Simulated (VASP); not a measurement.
# LiGa16O24 (a cell with a defect) in VASP: single point with r2SCANh

Aim: the single point of LiGa16O24 (a cell with a defect) with r2SCANh.

All numbers are computed with VASP 6.6.1; they aren't measurements. Logs are shortened: lines on timing, memory, paths and dates and some standing lists are left out, and cuts for length are marked.

**1. The cell of the first run**

The cell holds a defect, 41 atoms: a = 5.399 Å, b = 10.798 Å, c = 10.798 Å, α = 55.86°, β = 55.86°, γ = 55.86°.

**2. Single point, r2SCANh**

The input, POSCAR:

```
LiGa16O24
1.0
    2.5289754500      1.4601046700      4.5413080100
   -5.0579508900      2.9202093400      9.0826160100
    0.0000000000     -5.8404185800      9.0826160400
Ga O Li
16 24 1
Direct
    0.8551378100      0.4306139500      0.4246228900
    0.6471077800      0.3252666300      0.3137974000
    0.1413014200      0.0710964700      0.0750595900
    0.3586934000      0.1780857000      0.1760453300
    0.8604482400      0.4318334000      0.9256075100
    0.6460520100      0.3256316800      0.8202612300
    0.1719413900      0.0876329800      0.5779245400
    0.3698117900      0.1822809700      0.6885731800
    0.8316152900      0.9132089900      0.4195530900
    0.6335969700      0.8185637500      0.3089644700
    0.1432069400      0.5689552500      0.0719415200
    0.3576313600      0.6751910900      0.1772204700
    0.8625876000      0.9296383200      0.9224213400
    0.6450400800      0.8227486600      0.8214457500
    0.1484452300      0.5703178200      0.5728726600
    0.3565915500      0.6755232600      0.6837194300
    0.7513108400      0.2148665400      0.0368266000
    0.4250982300      0.0229559000      0.3845624500
    0.0503394100      0.3686377800      0.2289733800
    0.2518659600      0.2919313900      0.4640012600
    0.9442158600      0.1249437900      0.2768613600
    0.5508389800      0.4803380700      0.1181948300
    0.7697909200      0.2063992700      0.5390473000
    0.4553736100      0.0194466900      0.8813219000
    0.0528839300      0.3731060100      0.7301354400
    0.2530041700      0.2862263200      0.9638217300
    0.9625495300      0.1307172300      0.7748511700
    0.5521206700      0.4798057100      0.6186965200
    0.7507226400      0.7146241900      0.0336655700
    0.4514389600      0.5210762100      0.3788236200
    0.0413326400      0.8701008800      0.2226567900
    0.2337218400      0.7944307100      0.4585352400
    0.9506803900      0.6277562500      0.2673649400
    0.5485508600      0.9813690300      0.1161103200
    0.7517951400      0.7089191800      0.5333936100
    0.4527366000      0.5204951700      0.8793301800
    0.0595990900      0.8758408900      0.7205732200
    0.2524638000      0.7859403900      0.9607035400
    0.9531629900      0.6321945800      0.7685364900
    0.5784464500      0.9778469700      0.6128763200
    0.0018029000      0.0004494100      0.4987327800
```

The input, INCAR.step1:

```
SYSTEM = LiGa16O24
  PREC = Accurate
  ENCUT = 720
  EDIFF = 1E-5
  ISMEAR = -1
  SIGMA = 0.01
  LREAL = Auto
  LASPH = .True.
  NELM = 120
  ALGO = Normal
  ISIF = 2
  LWAVE = .True.
  LCHARG = .False.
  NBANDS = 204
  GGA = PE
  NELECT = 354.0
  GGA_COMPAT = .False.
  NCORE = 4
```

The input, INCAR.step2:

```
SYSTEM = LiGa16O24
  PREC = Accurate
  ENCUT = 720
  EDIFF = 1E-6
  ISMEAR = -1
  SIGMA = 0.01
  LREAL = Auto
  LASPH = .True.
  NELM = 120
  ALGO = Normal
  ISIF = 2
  LWAVE = .False.
  LCHARG = .False.
  METAGGA = R2SCAN
  LHFCALC = .True.
  AEXX = 0.1
  LMIXTAU = .True.
  PRECFOCK = Fast
  NBANDS = 204
  ISTART = 1
  NELECT = 354.0
  GGA_COMPAT = .False.
  NCORE = 4
```

The input, KPOINTS:

```
Automatic mesh
0
Gamma
  1 1 1
  0 0 0
```

Potentials or basis: VASP PAW PBE potentials, release 64 (Ga_d, O, Li_sv).

Launch:

```console
$ cat potpaw_PBE.64/Ga_d/POTCAR potpaw_PBE.64/O/POTCAR potpaw_PBE.64/Li_sv/POTCAR > POTCAR
$ cp INCAR.step1 INCAR
$ mpirun -np 4 vasp_gam > vasp.out
$ cp INCAR.step2 INCAR
$ mpirun -np 4 vasp_gam > vasp.out
```

OUTCAR:

```text
SYSTEM = LiGa16O24
   PREC = Accurate
   ENCUT = 720
   EDIFF = 1E-6
   ISMEAR = -1
   LREAL = Auto
   LASPH = .True.
   NELM = 120
   ISIF = 2
   METAGGA = R2SCAN
   LHFCALC = .True.
   AEXX = 0.1
   PRECFOCK = Fast
   ISTART = 1
   NELECT = 354.0

 ion  position               nearest neighbor table
   1  0.855  0.431  0.425-  20 1.93  28 1.94  33 1.97  30 2.06  19 2.08  23 2.20   2 2.91
   2  0.647  0.325  0.314-  20 1.91  21 1.94  22 1.95  19 2.05  30 2.10  23 2.31   1 2.91
   3  0.141  0.071  0.075-  17 1.90  24 1.96  31 2.00  34 2.05  21 2.08  26 2.20   4 2.88
   4  0.359  0.178  0.176-  17 1.90  19 1.93  18 2.00  34 2.08  21 2.13  26 2.16   3 2.88
   5  0.860  0.432  0.926-  26 1.91  22 1.93  39 1.99  25 2.06  36 2.08  17 2.21   6 2.90
   6  0.646  0.326  0.820-  26 1.92  27 1.94  28 2.00  36 2.05  25 2.08  17 2.19   5 2.90
   7  0.172  0.088  0.578-  23 1.96  27 1.96  40 1.97  20 2.00  18 2.02  37 2.13  41 2.28   8 2.76
                             9 2.90
   8  0.370  0.182  0.689-  23 1.89  25 1.90  24 1.92  27 2.12  40 2.24  20 2.31   7 2.76
   9  0.832  0.913  0.420-  32 1.96  31 1.96  18 1.97  35 2.00  40 2.02  21 2.13  41 2.28  10 2.76
                             7 2.90
  10  0.634  0.819  0.309-  32 1.89  33 1.90  34 1.92  31 2.12  18 2.24  35 2.31   9 2.76
  11  0.143  0.569  0.072-  29 1.91  36 1.93  19 1.99  33 2.06  22 2.08  38 2.21  12 2.89
  12  0.358  0.675  0.177-  29 1.92  31 1.94  30 2.00  22 2.05  33 2.08  38 2.19  11 2.89
  13  0.863  0.930  0.922-  38 1.90  34 1.96  27 2.00  24 2.05  37 2.08  29 2.20  14 2.88
  14  0.645  0.823  0.821-  38 1.90  39 1.93  40 2.00  24 2.08  37 2.13  29 2.16  13 2.88
  15  0.148  0.570  0.573-  35 1.93  30 1.94  25 1.97  28 2.06  39 2.08  32 2.20  16 2.91
[... 12 lines left out ...]
  28  0.552  0.480  0.619-   1 1.94   6 2.00  15 2.06  16 2.10
  29  0.751  0.715  0.034-  11 1.91  12 1.92  14 2.16  13 2.20
  30  0.451  0.521  0.379-  15 1.94  12 2.00   1 2.06   2 2.10
  31  0.041  0.870  0.223-  12 1.94   9 1.96   3 2.00  10 2.12
  32  0.234  0.794  0.459-  10 1.89   9 1.96  41 2.01  15 2.20  16 2.31
  33  0.951  0.628  0.267-  10 1.90   1 1.97  11 2.06  12 2.08
  34  0.549  0.981  0.116-  10 1.92  13 1.96   3 2.05   4 2.08
  35  0.752  0.709  0.533-  16 1.91  15 1.93   9 2.00  10 2.31
  36  0.453  0.520  0.879-  11 1.93  16 1.95   6 2.05   5 2.08
  37  0.060  0.876  0.721-  16 1.94  13 2.08  41 2.10   7 2.13  14 2.13
  38  0.252  0.786  0.961-  13 1.90  14 1.90  12 2.19  11 2.21
  39  0.953  0.632  0.769-  14 1.93   5 1.99  16 2.06  15 2.08
  40  0.578  0.978  0.613-   7 1.97  41 1.98  14 2.00   9 2.02   8 2.24
  41  0.002  0.000  0.499-  18 1.98  40 1.98  23 2.01  32 2.01  21 2.10  37 2.10   7 2.28   9 2.28

  LATTYP: Found a base centered monoclinic cell.
 ALAT       =    14.7964817495
 B/A-ratio  =     0.6836693984
 C/A-ratio  =     0.3648959286
 COS(beta)  =    -0.0893299994

  Lattice vectors:

 A1 = (   7.5869263400,  -1.4601046700,  -4.5413080000)
 A2 = (   2.5289754500,   7.3005232500,  -4.5413080300)
 A3 = (   2.5289754500,   1.4601046700,   4.5413080100)

Analysis of symmetry for initial positions (statically):
=====================================================================
 Subroutine PRICEL returns:
 Original cell was already a primitive cell.

 Routine SETGRP: Setting up the symmetry group for a
 base centered monoclinic supercell.

 Subroutine GETGRP returns: Found  1 space group operations
 (whereof  1 operations were pure point group operations)
 out of a pool of  4 trial point group operations.

The static configuration has the point symmetry C_1 .

Analysis of symmetry for dynamics (positions and initial velocities):
=====================================================================
 Subroutine PRICEL returns:
 Original cell was already a primitive cell.

 Routine SETGRP: Setting up the symmetry group for a
 base centered monoclinic supercell.

 Subroutine GETGRP returns: Found  1 space group operations
 (whereof  1 operations were pure point group operations)
 out of a pool of  4 trial point group operations.

The dynamic configuration has the point symmetry C_1 .

 Subroutine INISYM returns: Found  1 space group operations
 (whereof  1 operations are pure point group operations),
 and found     1 'primitive' translations

----------------------------------------------------------------------------------------

                                     Primitive cell

  volume of cell :     402.4582

[... 100 lines left out ...]
 Grid dimensions read from file:
 generate k-points for:    1    1    1

 Generating k-lattice:

  Cartesian coordinates                     Fractional coordinates (reciprocal lattice)
     0.197708523  0.114147069  0.073400291     1.000000000  0.000000000  0.000000000
    -0.098854261  0.057073535  0.036700146     0.000000000  1.000000000  0.000000000
    -0.000000000 -0.114147069  0.036700146     0.000000000  0.000000000  1.000000000

  Length of vectors
     0.239803703  0.119901852  0.119901852

  Shift w.r.t. Gamma in fractional coordinates (k-lattice)
     0.000000000  0.000000000  0.000000000

 Subroutine IBZKPT returns following result:
 ===========================================

 Found      1 irreducible k-points:

 Following reciprocal coordinates:
            Coordinates               Weight
  0.000000  0.000000  0.000000      1.000000
   k-points           NKPTS =      1   k-points in BZ     NKDIM =      1   number of bands    NBANDS=    204
   number of dos      NEDOS =    301   number of ions     NIONS =     41
   total plane-waves  NPLWV = 442368
   dimension x,y,z NGX =    48 NGY =   96 NGZ =   96
   dimension x,y,z NGXF=    96 NGYF=  192 NGZF=  192
   ions per type =              16  24   1
   NGX,Y,Z   is equivalent  to a cutoff of  14.78, 14.78, 14.78 a.u.
   NGXF,Y,Z  is equivalent  to a cutoff of  29.56, 29.56, 29.56 a.u.
 SYSTEM =  LiGa16O24
   PREC   = accura    normal or accurate (medium, high low for compatibility)
   ISTART =      1    job   : 0-new  1-cont  2-samecut
   ICHARG =      0    charge: 1-file 2-atom 10-const
   ISPIN  =      1    spin polarized calculation?
   LNONCOLLINEAR =      F non collinear calculations
   LSORBIT =      F    spin-orbit coupling
   LASPH  =      T    aspherical Exc in radial PAW
   ENCUT  =  720.0 eV  52.92 Ry    7.27 a.u.  11.81 23.63 23.63*2*pi/ulx,y,z
   NELM   =    120;   NELMIN=  2; NELMDL=  0     # of ELM steps
   EDIFF  = 0.1E-05   stopping-criterion for ELM
   LREAL  =      T    real-space projection
   EDIFFG = 0.1E-04   stopping-criterion for IOM
   NSW    =      0    number of steps for IOM
   IBRION =     -1    ionic relax: 0-MD 1-quasi-New 2-CG
   NFREE  =      0    steps in history (QN), initial steepest desc. (CG)
   ISIF   =      2    stress and relaxation
   ISYM   =      3    0-nonsym 1-usesym 2-fastsym
   POTIM  = 0.5000    time-step for ionic-motion
   TEBEG  =    0.0;   TEEND  =   0.0 temperature during run
   PSTRESS=    0.0 pullay stress
   NELECT =     354.0000    total number of electrons
   NUPDOWN=      -1.0000    fix difference up-down
   EMIN   =  10.00;   EMAX   =-10.00  energy-range for DOS
   EFERMI =   0.00;   METHOD = LEGACY
   ISMEAR =    -1;   SIGMA  =   0.01  broadening in eV -4-tet -1-fermi 0-gaus
   EFERMI_NEDOS =   21; number of points for ismear=-14 and -15
   IALGO  =     38    algorithm
   IMIX   =      1    mixing-type and parameters
     AMIX     =   0.40;   BMIX     =  1.00
     AMIX_MAG =   1.60;   BMIX_MAG =  1.00
  volume/ion in A,a.u.               =       9.82        66.24
  Fermi-wavevector in a.u.,A,eV,Ry     =   1.568564  2.964157 33.475691  2.460394
  Thomas-Fermi vector in A             =   2.670577
   LORBIT       =      0    0 simple, 1 ext, 2 COOP (PROOUT), +10 PAW based schemes
   METAGGA = R2SCAN    functional components
   LHFCALC =     T    Hartree Fock is set to
   PRECFOCK=fast      Normal, Fast or Accurate (Low or Medium for compatibility)
   ENCUT4O =  -1.0   cutoff for four orbital integrals eV
   NKREDX  =     1    reduce k-point grid by
   NKREDY  =     1    reduce k-point grid by
   NKREDZ  =     1    reduce k-point grid by
   AEXX    =    0.1000 exact exchange contribution
   HFSCREEN=    0.0000 screening length (either q_TF or 0.3 A-1)
   HFSCREENC=   0.0000 screening length for correlation (either q_TF or 0.3 A-1)
   ENCUTFOCK=  -1.0 apply spherical cutoff to Coloumb kernel
   IVDW    =     0    specifies the selected vdW correction
   LEPSILON=     F    determine dielectric tensor
   LRPA    =     F    only Hartree local field effects (RPA)
 non-spin polarized calculation
  energy-cutoff  :      720.00
  volume of cell :      402.46
 maximum number of plane-waves:      8851
 NGX is ok and might be reduce to    42

 number of electron     354.0000014 magnetization

 Free energy of the ion-electron system (eV)
  ---------------------------------------------------
  ext. energy  EPLUGINS =         0.00000000
  ---------------------------------------------------
  free energy    TOTEN  =      -433.62582638 eV

  energy without entropy =     -433.62582638  energy(sigma->0) =     -433.62582638

 E-fermi :   3.5058     XC(G=0): -11.7612

 val. band max:        3.1705151506   @ k =   0.0000   0.0000   0.0000
 cond. band min:       7.2497384476   @ k =   0.0000   0.0000   0.0000
 fundamental gap:      4.0792232970
 Fermi energy:         3.5058447485

 k-point     1 :       0.0000    0.0000    0.0000
  band No.  band energies     occupation
      1     -41.6746      2.00000
      2     -16.8867      2.00000
      3     -16.1140      2.00000
      4     -16.0956      2.00000
      5     -15.9937      2.00000
      6     -15.9473      2.00000
[... 181 lines left out ...]
    188      11.5579      0.00000
    189      11.6243      0.00000
 [bands above 189 left out]

------------------------ aborting loop because EDIFF is reached ----------------------------------------

  FORCE on cell =-STRESS in cart. coord.  units (eV):
  Direction    XX          YY          ZZ          XY          YZ          ZX
  --------------------------------------------------------------------------------------
  -------------------------------------------------------------------------------------
  Total      -36.9749264    -29.1643060    -25.5317912     -8.4533136     -2.3734143     -2.4960556
  in kB     -147.1963705   -116.1024623   -101.6415004    -33.6524558     -9.4485102     -9.9367426
  external PRESSURE =    -121.6467777 kB  Pullay stress =       0.0000000 kB

 VOLUME and BASIS-vectors are now :
 -----------------------------------------------------------------------------
  energy-cutoff  :      720.00
  volume of cell :      402.46
      direct lattice vectors                 reciprocal lattice vectors
     2.528975450  1.460104670  4.541308010     0.197708523  0.114147069  0.073400291
    -5.057950890  2.920209340  9.082616010    -0.098854261  0.057073535  0.036700146
     0.000000000 -5.840418580  9.082616040    -0.000000000 -0.114147069  0.036700146

 POSITION                                       TOTAL-FORCE (eV/Angst)
 -----------------------------------------------------------------------------------
     -0.01540      0.02610     11.65123        -0.017086      0.046544     -0.052025
     -0.00866      0.06198      8.74309        -0.048645      0.042024      0.065591
     -0.00225     -0.02445      1.96917         0.023641     -0.010420      0.059227
      0.00638      0.01560      4.84537        -0.008000      0.003186     -0.068127
     -0.00814     -2.88855     16.23668        -0.019474      0.025796     -0.090634
     -0.01318     -2.89645     13.34163        -0.024294      0.007702      0.109554
[... 33 lines left out ...]
     -3.48303      0.12066     17.07483        -0.024284     -0.049118     -0.077402
      0.00229     -2.90886      4.54207         0.002819     -0.024388     -0.006045
 -----------------------------------------------------------------------------------
    total drift:                               -0.023938     -0.047582     -0.014208

  FREE ENERGIE OF THE ION-ELECTRON SYSTEM (eV)
  ---------------------------------------------------
  free  energy   TOTEN  =      -433.6258263780 eV

  energy  without entropy=     -433.6258263780  energy(sigma->0) =     -433.62582638
```

Wall time 12 min (4 MPI ranks of Intel Xeon Platinum 8375C at 2.90GHz (Ice Lake), shared host); peak memory 0.41 GiB.

What came out:

```
Free energy   : -433.6258 eV
Largest force : 0.146 eV/Å
```

Forces on the atoms (eV/Å):
```
Ga  -0.017  0.047 -0.052
Ga  -0.049  0.042  0.066
Ga   0.024 -0.010  0.059
Ga  -0.008  0.003 -0.068
Ga  -0.019  0.026 -0.091
Ga  -0.024  0.008  0.110
Ga  -0.016  0.001  0.029
Ga  -0.012 -0.050 -0.028
Ga   0.024 -0.001 -0.025
Ga   0.014  0.052  0.029
Ga   0.020 -0.026  0.091
Ga   0.009 -0.012 -0.105
Ga  -0.019  0.008 -0.053
Ga   0.007 -0.003  0.064
Ga   0.014 -0.046  0.042
Ga   0.038 -0.041 -0.066
O    0.012 -0.014 -0.008
O    0.028  0.052  0.082
O   -0.028  0.021 -0.014
O    0.074 -0.050 -0.115
O    0.000 -0.009 -0.018
O    0.028 -0.033  0.027
O   -0.005 -0.032  0.059
O   -0.030  0.099  0.005
O    0.014  0.022  0.026
O    0.010 -0.006  0.020
O    0.031  0.044 -0.080
O    0.011 -0.028 -0.020
O   -0.004  0.008 -0.020
O   -0.005  0.033  0.022
O   -0.029 -0.037  0.075
O    0.007  0.035 -0.062
O   -0.015 -0.020 -0.026
O    0.027 -0.099 -0.008
O   -0.073  0.046  0.116
O   -0.027  0.037 -0.024
O   -0.007  0.003  0.021
O   -0.012  0.020  0.011
O    0.033 -0.016  0.015
O   -0.024 -0.049 -0.077
Li   0.003 -0.024 -0.006
```

Levels at points of the mesh, in eV from the Fermi level:
```csv
k point,band 174,band 175,band 176,band 177,band 178,band 179,band 180,band 181
"(0.00, 0.00, 0.00)",-0.44,-0.37,-0.34,-0.34,3.74,7.30,7.30,7.48
```

Caveat: the k points lie up to 1.17 Å⁻¹ apart, too coarse for converged energies, forces and pressures; the cell carries a net charge on a neutralising background, which shifts energy and pressure; the cell is charged against a uniform background, so pressure and absolute levels hang on convention; the PAW data sets were made with another functional, which shifts forces and pressure a little.
